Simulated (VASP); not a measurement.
A run of VASP 6.6.1:

Contents of INCAR:

```
  ALGO = Fast
  EDIFF = 1E-6
  EDIFFG = -0.01
  ENCUT = 600
  GGA = PE
  IBRION = 2
  ISIF = 3
  ISMEAR = 0
  KPAR = 2
  LASPH = T
  LCHARG = F
  LREAL = F
  LWAVE = F
  NELM = 80
  NSW = 100
  PREC = Accurate
  SIGMA = 0.1
```

Contents of KPOINTS:

```
k-points
0
Gamma
  12 12 12
```

The input POSCAR:

```
K3Pd
1.0
   -2.6267499744      2.6267499744      5.8675453973
    2.6267499744     -2.6267499744      5.8675453973
    2.6267499744      2.6267499744     -5.8675453973
K Pd
3 1
Direct
    0.5000000000      0.5000000000      0.0000000000
    0.2500000000      0.7500000000      0.5000000000
    0.7500000000      0.2500000000      0.5000000000
    0.0000000000      0.0000000000      0.0000000000
```

Potentials or basis: VASP PAW PBE potentials, release 64 (K_sv, Pd).

Run with:

```sh
$ cat potpaw_PBE.64/K_sv/POTCAR potpaw_PBE.64/Pd/POTCAR > POTCAR
$ mpirun -np 2 vasp_std > vasp.out
```

Hardware: 2 MPI ranks on AMD EPYC 9R45 96-Core Processor (Zen 5), on a shared host.

Problem. How long does it take, and how much memory?

Solution. Wall time 67 min on 2 MPI ranks on AMD EPYC 9R45 96-Core Processor (Zen 5), with other jobs on the host, peak memory 0.93 GiB a rank. Counts: scf iterations 148, k points 163, ion steps 12.
